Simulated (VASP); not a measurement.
Crystal: YN.

```xyz
2
Lattice="0.0000 2.6337 2.6337 2.6337 0.0000 2.6337 2.6337 2.6337 0.0000" Properties=species:S:1:pos:R:3 pbc="T T T"
Y     0.0000    0.0000    0.0000
N     1.3169    1.3169    1.3169
```

Base run:

- Program: VASP 6.6.1
- Functional: LDA
- Potentials or basis: VASP PAW LDA potentials, release 64 (Y_sv, N)
- Cutoff: 600 eV
- k mesh: 8 × 8 × 8
- Occupations: gaussian, width 0.01 eV
- Spin: no spin polarisation

Its results: band gap on the k mesh 1.98 eV (least direct gap 2.09 eV); pressure -5.4 GPa.

Problem. The run is repeated on the same cell with these changes: functional from LDA to r2SCAN; potentials or basis from VASP PAW LDA potentials, release 64 (Y_sv, N) to VASP PAW PBE potentials, release 64 (Y_sv, N); cutoff from 600 eV to 660 eV. What comes out?

Solution. Band gap on the k mesh 2.52 eV (least direct gap 2.58 eV); pressure 0.0 GPa.

Caveats: the structure was generated, so it needn't be the stable form of YN; the cell stands under tension (at least some runs); the PAW data sets were made with another functional, which shifts forces and pressure a little (at least some runs).

A k mesh can miss the band edges.

Wall-clock times with 2 atoms in the input: LDA single point, 36 s; r2SCAN single point, 2.6 min. They ran on one MPI rank of AMD EPYC 7R13. Launch command: `mpirun -np 1 vasp_std > vasp.out`. Each time covers all that its run computed. The hosts were shared with other jobs.
